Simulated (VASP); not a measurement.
# ZrSn15S32 (a cell with a defect) in VASP: single point with PBE

Aim: the single point of ZrSn15S32 (a cell with a defect) with PBE.

Program: VASP 6.6.1. These are calculated values, not measurements. Logs are shortened: lines on timing, memory, paths and dates and some standing lists are left out, and cuts for length are marked.

## Step 1: The cell of the first run

The cell holds a defect, 48 atoms: a = 10.432 Å, b = 10.432 Å, c = 10.432 Å, α = 90.00°, β = 90.00°, γ = 90.00°.

## Step 2: Single point, PBE

INCAR

```
PREC = Accurate
ENCUT = 520
EDIFF = 1E-7
ISMEAR = -1
SIGMA = 0.01
LREAL = Auto
LASPH = T
NELM = 100
ALGO = Normal
ISIF = 2
LWAVE = F
LCHARG = T
GGA = PE
LELF = T
LVHAR = T
NBANDS = 237
LUSENCCL = F
```

KPOINTS

```
regular mesh
0
Gamma
  2 2 2
```

POSCAR

```
ZrSn15S32
1.0
   10.4315875000      0.0000000000      0.0000000000
    0.0000000000     10.4315875000      0.0000000000
    0.0000000000      0.0000000000     10.4315875000
Zr Sn S
1 15 32
Direct
    0.6250000000      0.3750000000      0.3750000000
    0.1250000000      0.8750000000      0.3750000000
    0.1250000000      0.3750000000      0.8750000000
    0.6250000000      0.8750000000      0.8750000000
    0.3750000000      0.6250000000      0.3750000000
    0.8750000000      0.1250000000      0.3750000000
    0.8750000000      0.6250000000      0.8750000000
    0.3750000000      0.1250000000      0.8750000000
    0.3750000000      0.3750000000      0.6250000000
    0.8750000000      0.8750000000      0.6250000000
    0.8750000000      0.3750000000      0.1250000000
    0.3750000000      0.8750000000      0.1250000000
    0.6250000000      0.6250000000      0.6250000000
    0.1250000000      0.1250000000      0.6250000000
    0.1250000000      0.6250000000      0.1250000000
    0.6250000000      0.1250000000      0.1250000000
    0.3779877767      0.6220122233      0.6220122233
    0.8779877767      0.1220122233      0.6220122233
    0.8779877767      0.6220122233      0.1220122233
    0.3779877767      0.1220122233      0.1220122233
    0.6220122233      0.3779877767      0.6220122233
    0.1220122233      0.8779877767      0.6220122233
    0.1220122233      0.3779877767      0.1220122233
    0.6220122233      0.8779877767      0.1220122233
    0.6220122233      0.6220122233      0.3779877767
    0.1220122233      0.1220122233      0.3779877767
    0.1220122233      0.6220122233      0.8779877767
    0.6220122233      0.1220122233      0.8779877767
    0.3779877767      0.3779877767      0.3779877767
    0.8779877767      0.8779877767      0.3779877767
    0.8779877767      0.3779877767      0.8779877767
    0.3779877767      0.8779877767      0.8779877767
    0.8720122233      0.6279877767      0.6279877767
    0.3720122233      0.1279877767      0.6279877767
    0.3720122233      0.6279877767      0.1279877767
    0.8720122233      0.1279877767      0.1279877767
    0.6279877767      0.8720122233      0.6279877767
    0.1279877767      0.3720122233      0.6279877767
    0.1279877767      0.8720122233      0.1279877767
    0.6279877767      0.3720122233      0.1279877767
    0.6279877767      0.6279877767      0.8720122233
    0.1279877767      0.1279877767      0.8720122233
    0.1279877767      0.6279877767      0.3720122233
    0.6279877767      0.1279877767      0.3720122233
    0.8720122233      0.8720122233      0.8720122233
    0.3720122233      0.3720122233      0.8720122233
    0.3720122233      0.8720122233      0.3720122233
    0.8720122233      0.3720122233      0.3720122233
```

Potentials or basis: VASP PAW PBE potentials, release 64 (Zr_sv, Sn_d, S).

Command:

```console
$ cat potpaw_PBE.64/Zr_sv/POTCAR potpaw_PBE.64/Sn_d/POTCAR potpaw_PBE.64/S/POTCAR > POTCAR
$ mpirun -np 1 vasp_std > vasp.out
```

OUTCAR:

```text
PREC = Accurate
   ENCUT = 520
   EDIFF = 1E-7
   ISMEAR = -1
   LREAL = Auto
   LASPH = T
   NELM = 100
   ISIF = 2
   GGA = PE

 ion  position               nearest neighbor table
   1  0.625  0.375  0.375-  21 2.58  25 2.58  29 2.58  40 2.58  44 2.58  48 2.58   5 3.69   6 3.69
                             9 3.69  11 3.69  13 3.69  16 3.69
   2  0.125  0.875  0.375-  22 2.58  26 2.58  30 2.58  39 2.58  43 2.58  47 2.58   5 3.69   6 3.69
                            10 3.69  12 3.69  14 3.69  15 3.69
   3  0.125  0.375  0.875-  23 2.58  27 2.58  31 2.58  38 2.58  42 2.58  46 2.58   7 3.69   8 3.69
                             9 3.69  11 3.69  14 3.69  15 3.69
   4  0.625  0.875  0.875-  24 2.58  28 2.58  32 2.58  37 2.58  41 2.58  45 2.58   7 3.69   8 3.69
                            10 3.69  12 3.69  13 3.69  16 3.69
   5  0.375  0.625  0.375-  17 2.58  25 2.58  29 2.58  35 2.58  43 2.58  47 2.58   1 3.69   2 3.69
                             9 3.69  12 3.69  13 3.69  15 3.69
   6  0.875  0.125  0.375-  18 2.58  26 2.58  30 2.58  36 2.58  44 2.58  48 2.58   1 3.69   2 3.69
                            10 3.69  11 3.69  14 3.69  16 3.69
   7  0.875  0.625  0.875-  19 2.58  27 2.58  31 2.58  33 2.58  41 2.58  45 2.58   3 3.69   4 3.69
                            10 3.69  11 3.69  13 3.69  15 3.69
   8  0.375  0.125  0.875-  20 2.58  28 2.58  32 2.58  34 2.58  42 2.58  46 2.58   3 3.69   4 3.69
                             9 3.69  12 3.69  14 3.69  16 3.69
   9  0.375  0.375  0.625-  17 2.58  21 2.58  29 2.58  34 2.58  38 2.58  46 2.58   1 3.69   3 3.69
                             5 3.69   8 3.69  13 3.69  14 3.69
  10  0.875  0.875  0.625-  18 2.58  22 2.58  30 2.58  33 2.58  37 2.58  45 2.58   2 3.69   4 3.69
                             6 3.69   7 3.69  13 3.69  14 3.69
  11  0.875  0.375  0.125-  19 2.58  23 2.58  31 2.58  36 2.58  40 2.58  48 2.58   1 3.69   3 3.69
                             6 3.69   7 3.69  15 3.69  16 3.69
[... 40 lines left out ...]
  47  0.372  0.872  0.372-   2 2.58   5 2.58  12 2.58
  48  0.872  0.372  0.372-   1 2.58   6 2.58  11 2.58

  LATTYP: Found a simple cubic cell.
 ALAT       =    10.4315875000

  Lattice vectors:

 A1 = (  10.4315875000,   0.0000000000,   0.0000000000)
 A2 = (   0.0000000000,  10.4315875000,   0.0000000000)
 A3 = (   0.0000000000,   0.0000000000,  10.4315875000)

Analysis of symmetry for initial positions (statically):
=====================================================================
 Subroutine PRICEL returns:
 Original cell was already a primitive cell.

 Routine SETGRP: Setting up the symmetry group for a
 simple cubic supercell.

 Subroutine GETGRP returns: Found 12 space group operations
 (whereof  6 operations were pure point group operations)
 out of a pool of 48 trial point group operations.

The static configuration has the point symmetry C_3v.
 The point group associated with its full space group is D_3d.

Analysis of symmetry for dynamics (positions and initial velocities):
=====================================================================
 Subroutine PRICEL returns:
 Original cell was already a primitive cell.

 Routine SETGRP: Setting up the symmetry group for a
 simple cubic supercell.

 Subroutine GETGRP returns: Found 12 space group operations
 (whereof  6 operations were pure point group operations)
 out of a pool of 48 trial point group operations.

The dynamic configuration has the point symmetry C_3v.
 The point group associated with its full space group is D_3d.

 Subroutine INISYM returns: Found 12 space group operations
 (whereof  6 operations are pure point group operations),
 and found     1 'primitive' translations

----------------------------------------------------------------------------------------

                                     Primitive cell

  volume of cell :    1135.1447

  direct lattice vectors                    reciprocal lattice vectors
    10.431587500  0.000000000  0.000000000     0.095862686  0.000000000  0.000000000
     0.000000000 10.431587500  0.000000000     0.000000000  0.095862686  0.000000000
     0.000000000  0.000000000 10.431587500     0.000000000  0.000000000  0.095862686

  length of vectors
    10.431587500 10.431587500 10.431587500     0.095862686  0.095862686  0.095862686

  position of ions in fractional coordinates (direct lattice)
     0.625000000  0.375000000  0.375000000
     0.125000000  0.875000000  0.375000000
     0.125000000  0.375000000  0.875000000
     0.625000000  0.875000000  0.875000000
     0.375000000  0.625000000  0.375000000
     0.875000000  0.125000000  0.375000000
[... 40 lines left out ...]
     0.372012223  0.872012223  0.372012223
     0.872012223  0.372012223  0.372012223

  ion indices of the primitive-cell ions
   primitive index   ion index
                 1           1
                 2           2
                 3           3
                 4           4
                 5           5
                 6           6
[... 40 lines left out ...]
                47          47
                48          48

----------------------------------------------------------------------------------------

 KPOINTS: regular mesh

Automatic generation of k-mesh.
 Grid dimensions read from file:
 generate k-points for:    2    2    2

 Generating k-lattice:

  Cartesian coordinates                     Fractional coordinates (reciprocal lattice)
     0.047931343  0.000000000  0.000000000     0.500000000  0.000000000  0.000000000
     0.000000000  0.047931343  0.000000000     0.000000000  0.500000000  0.000000000
     0.000000000  0.000000000  0.047931343     0.000000000  0.000000000  0.500000000

  Length of vectors
     0.047931343  0.047931343  0.047931343

  Shift w.r.t. Gamma in fractional coordinates (k-lattice)
     0.000000000  0.000000000  0.000000000

 Subroutine IBZKPT returns following result:
 ===========================================

 Found      4 irreducible k-points:

 Following reciprocal coordinates:
            Coordinates               Weight
  0.000000  0.000000  0.000000      1.000000
  0.500000  0.000000  0.000000      3.000000
  0.500000  0.500000  0.000000      3.000000
  0.500000  0.500000  0.500000      1.000000
   k-points           NKPTS =      4   k-points in BZ     NKDIM =      4   number of bands    NBANDS=    237
   number of dos      NEDOS =    301   number of ions     NIONS =     48
   total plane-waves  NPLWV = 512000
   dimension x,y,z NGX =    80 NGY =   80 NGZ =   80
   dimension x,y,z NGXF=   160 NGYF=  160 NGZF=  160
   ions per type =               1  15  32
   NGX,Y,Z   is equivalent  to a cutoff of  12.75, 12.75, 12.75 a.u.
   NGXF,Y,Z  is equivalent  to a cutoff of  25.50, 25.50, 25.50 a.u.
 SYSTEM =  unknown system
   PREC   = accura    normal or accurate (medium, high low for compatibility)
   ISTART =      0    job   : 0-new  1-cont  2-samecut
   ICHARG =      2    charge: 1-file 2-atom 10-const
   ISPIN  =      1    spin polarized calculation?
   LNONCOLLINEAR =      F non collinear calculations
   LSORBIT =      F    spin-orbit coupling
   LASPH  =      T    aspherical Exc in radial PAW
   ENCUT  =  520.0 eV  38.22 Ry    6.18 a.u.  19.40 19.40 19.40*2*pi/ulx,y,z
   NELM   =    100;   NELMIN=  2; NELMDL= -5     # of ELM steps
   EDIFF  = 0.1E-06   stopping-criterion for ELM
   LREAL  =      T    real-space projection
   EDIFFG = 0.1E-05   stopping-criterion for IOM
   NSW    =      0    number of steps for IOM
   IBRION =     -1    ionic relax: 0-MD 1-quasi-New 2-CG
   NFREE  =      0    steps in history (QN), initial steepest desc. (CG)
   ISIF   =      2    stress and relaxation
   ISYM   =      2    0-nonsym 1-usesym 2-fastsym
   POTIM  = 0.5000    time-step for ionic-motion
   TEBEG  =    0.0;   TEEND  =   0.0 temperature during run
   PSTRESS=    0.0 pullay stress
   NELECT =     414.0000    total number of electrons
   NUPDOWN=      -1.0000    fix difference up-down
   EMIN   =  10.00;   EMAX   =-10.00  energy-range for DOS
   EFERMI =   0.00;   METHOD = LEGACY
   ISMEAR =    -1;   SIGMA  =   0.01  broadening in eV -4-tet -1-fermi 0-gaus
   EFERMI_NEDOS =   21; number of points for ismear=-14 and -15
   IALGO  =     38    algorithm
   IMIX   =      4    mixing-type and parameters
     AMIX     =   0.40;   BMIX     =  1.00
     AMIX_MAG =   1.60;   BMIX_MAG =  1.00
  volume/ion in A,a.u.               =      23.65       159.59
  Fermi-wavevector in a.u.,A,eV,Ry     =   1.169655  2.210328 18.614041  1.368093
  Thomas-Fermi vector in A             =   2.306125
   LORBIT       =      0    0 simple, 1 ext, 2 COOP (PROOUT), +10 PAW based schemes
   GGA     = PE    functional components
   LHFCALC =     F    Hartree Fock is set to
   AEXX    =    0.0000 exact exchange contribution
   IVDW    =     0    specifies the selected vdW correction
   LEPSILON=     F    determine dielectric tensor
   LRPA    =     F    only Hartree local field effects (RPA)
 non-spin polarized calculation
  energy-cutoff  :      520.00
  volume of cell :     1135.14
 maximum number of plane-waves:     30647
 NGX is ok and might be reduce to    80

 number of electron     413.9999692 magnetization

 Free energy of the ion-electron system (eV)
  ---------------------------------------------------
  ext. energy  EPLUGINS =         0.00000000
  ---------------------------------------------------
  free energy    TOTEN  =      -218.47609480 eV

  energy without entropy =     -218.47609480  energy(sigma->0) =     -218.47609480

 E-fermi :   4.4974     XC(G=0):  -9.3623

 val. band max:        4.1658930465   @ k =   0.5000   0.5000   0.0000
 cond. band min:       5.2099546459   @ k =   0.0000   0.0000   0.0000
 fundamental gap:      1.0440615995
 Fermi energy:         4.4973763442

 k-point     1 :       0.0000    0.0000    0.0000
  band No.  band energies     occupation
      1     -44.6368      2.00000
      2     -22.6651      2.00000
      3     -22.6651      2.00000
      4     -22.6451      2.00000
      5     -16.8411      2.00000
      6     -16.8228      2.00000
[... 877 lines left out ...]
    218       6.5862      0.00000
    219       6.6473      0.00000
 [bands above 219 left out]

------------------------ aborting loop because EDIFF is reached ----------------------------------------

  FORCE on cell =-STRESS in cart. coord.  units (eV):
  Direction    XX          YY          ZZ          XY          YZ          ZX
  --------------------------------------------------------------------------------------
  -------------------------------------------------------------------------------------
  Total       15.1344268     15.1344268     15.1344268      0.1280434     -0.1280434      0.1280434
  in kB       21.3611851     21.3611851     21.3611851      0.1807243     -0.1807243      0.1807243
  external PRESSURE =      21.3611851 kB  Pullay stress =       0.0000000 kB

 VOLUME and BASIS-vectors are now :
 -----------------------------------------------------------------------------
  energy-cutoff  :      520.00
  volume of cell :     1135.14
      direct lattice vectors                 reciprocal lattice vectors
    10.431587500  0.000000000  0.000000000     0.095862686  0.000000000  0.000000000
     0.000000000 10.431587500  0.000000000     0.000000000  0.095862686  0.000000000
     0.000000000  0.000000000 10.431587500     0.000000000  0.000000000  0.095862686

 POSITION                                       TOTAL-FORCE (eV/Angst)
 -----------------------------------------------------------------------------------
      6.51974      3.91185      3.91185        -0.000000     -0.000000      0.000000
      1.30395      9.12764      3.91185        -0.000000     -0.000000      0.000000
      1.30395      3.91185      9.12764        -0.000000     -0.000000      0.000000
      6.51974      9.12764      9.12764        -0.000000     -0.000000      0.000000
      3.91185      6.51974      3.91185         0.017918     -0.017918     -0.081861
      9.12764      1.30395      3.91185        -0.017918      0.017918      0.081861
[... 40 lines left out ...]
      3.88068      9.09647      3.88068         0.108559      0.149651      0.140775
      9.09647      3.88068      3.88068         0.229397      0.128268      0.128268
 -----------------------------------------------------------------------------------
    total drift:                                0.000000     -0.000000     -0.000000

  FREE ENERGIE OF THE ION-ELECTRON SYSTEM (eV)
  ---------------------------------------------------
  free  energy   TOTEN  =      -218.4760947963 eV

  energy  without entropy=     -218.4760947963  energy(sigma->0) =     -218.47609480
```

It took 2.3 min on 1 × NVIDIA H100 80GB with 1 thread of Intel Xeon 8481C, shared host; peak memory 2 GiB.

Results:

```
Free energy            : -218.4761 eV
Pressure               : 2.1 GPa
Largest force          : 0.292 eV/Å
Band gap on the k mesh : 1.04 eV
```

Forces on the atoms (eV/Å):
```
Zr   0.000  0.000  0.000
Sn   0.000  0.000  0.000
Sn   0.000  0.000  0.000
Sn   0.000  0.000  0.000
Sn   0.018 -0.018 -0.082
Sn  -0.018  0.018  0.082
Sn  -0.010 -0.010  0.000
Sn   0.010  0.010  0.000
Sn   0.018 -0.082 -0.018
Sn  -0.010  0.000 -0.010
Sn  -0.018  0.082  0.018
Sn   0.010  0.000  0.010
Sn   0.082 -0.018 -0.018
Sn   0.000  0.010 -0.010
Sn   0.000 -0.010  0.010
Sn  -0.082  0.018  0.018
S   -0.074  0.074  0.074
S   -0.151  0.151  0.097
S   -0.151  0.097  0.151
S   -0.097  0.151  0.151
S    0.128 -0.128  0.229
S    0.139 -0.139  0.157
S    0.150 -0.141  0.109
S    0.141 -0.150  0.109
S    0.128  0.229 -0.128
S    0.150  0.109 -0.141
S    0.139  0.157 -0.139
S    0.141  0.109 -0.150
S   -0.229 -0.128 -0.128
S   -0.109 -0.150 -0.141
S   -0.109 -0.141 -0.150
S   -0.157 -0.139 -0.139
S    0.097 -0.151 -0.151
S    0.151 -0.097 -0.151
S    0.151 -0.151 -0.097
S    0.074 -0.074 -0.074
S   -0.141  0.150 -0.109
S   -0.150  0.141 -0.109
S   -0.139  0.139 -0.157
S   -0.128  0.128 -0.229
S   -0.141 -0.109  0.150
S   -0.139 -0.157  0.139
S   -0.150 -0.109  0.141
S   -0.128 -0.229  0.128
S    0.157  0.139  0.139
S    0.109  0.141  0.150
S    0.109  0.150  0.141
S    0.229  0.128  0.128
```

Levels at points of the mesh, in eV from the valence-band top:
| k point | band 203 | band 204 | band 205 | band 206 | band 207 | band 208 | band 209 | band 210 | band 211 | band 212 |
| --- | --- | --- | --- | --- | --- | --- | --- | --- | --- | --- |
| (0.00, 0.00, 0.00) | -0.13 | -0.13 | -0.12 | -0.12 | -0.11 | 1.04 | 1.04 | 1.27 | 1.72 | 2.08 |
| (0.50, 0.00, 0.00) | -0.25 | -0.15 | -0.14 | -0.11 | -0.10 | 1.38 | 1.62 | 1.65 | 1.88 | 1.99 |
| (0.50, 0.50, 0.00) | -0.34 | -0.18 | -0.07 | -0.04 | 0.00 | 1.52 | 1.67 | 1.87 | 2.13 | 2.14 |
| (0.50, 0.50, 0.50) | -0.19 | -0.19 | -0.17 | -0.07 | -0.07 | 1.50 | 1.50 | 1.73 | 2.10 | 2.11 |

Caveat: spin-orbit coupling is left out, which moves the levels of the heavy elements.
